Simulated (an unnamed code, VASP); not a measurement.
## One calculation of Si2W, two programs

```
CELL_PARAMETERS angstrom
4.55148 0.00000 0.00000
-2.27574 3.94170 0.00000
0.00000 0.00000 6.56713
ATOMIC_POSITIONS crystal
Si 0.83612 0.67224 0.50000
Si 0.16388 0.83612 0.83333
Si 0.67224 0.83612 0.16667
Si 0.16388 0.32776 0.50000
Si 0.83612 0.16388 0.83333
Si 0.32776 0.16388 0.16667
W 0.00000 0.50000 0.16667
W 0.50000 0.50000 0.83333
W 0.50000 0.00000 0.50000
```

Alike in both runs: task relaxation of cell and atoms; functional LDA; k mesh 12 × 12 × 8; occupations fermi-dirac, width 0.15 eV; no spin polarisation.

```csv
,VASP,unnamed code
version,VASP 6.6.1,unnamed code
potentials or method,"VASP PAW LDA potentials, release 64 (Si, W_sv)","scalar-relativistic, plane waves, PAW"
plane-wave cutoff (eV),600,420
valence electrons in the cell,66,66
```

```tsv
	VASP	unnamed code	unnamed code less VASP
gap on the k mesh at the Fermi level, each at its own relaxed structure (eV)	none	none	-
relaxed volume (Å³/atom)	13.14	13.10	-0.041
relaxed length of the cell vector where the two differ most in proportion (Å)	4.560	4.555	-0.0051
```

The unnamed code warns that its potentials were made for another functional, while VASP's fit it. LDA's correlation is that of Perdew and Zunger in VASP and of Perdew and Wang (1992) in the unnamed code. A gap of «none» marks a metal or a gap that the smearing closes.

Neither program's run includes spin-orbit coupling.

Cost of the runs:

- unnamed code: 12 s of wall time on 8 threads of an Intel Xeon 6975P-C (Granite Rapids), started by `dft run input.yaml --threads 8 --pin off --max-ram 24576MiB --backend cpu --events-out ev --progress --plain --runs-dir out`.

Each time is that of a single run on a shared host, so it is rough. The unnamed code's time covers its whole relaxation, of 4 steps. The unnamed code was a development build.
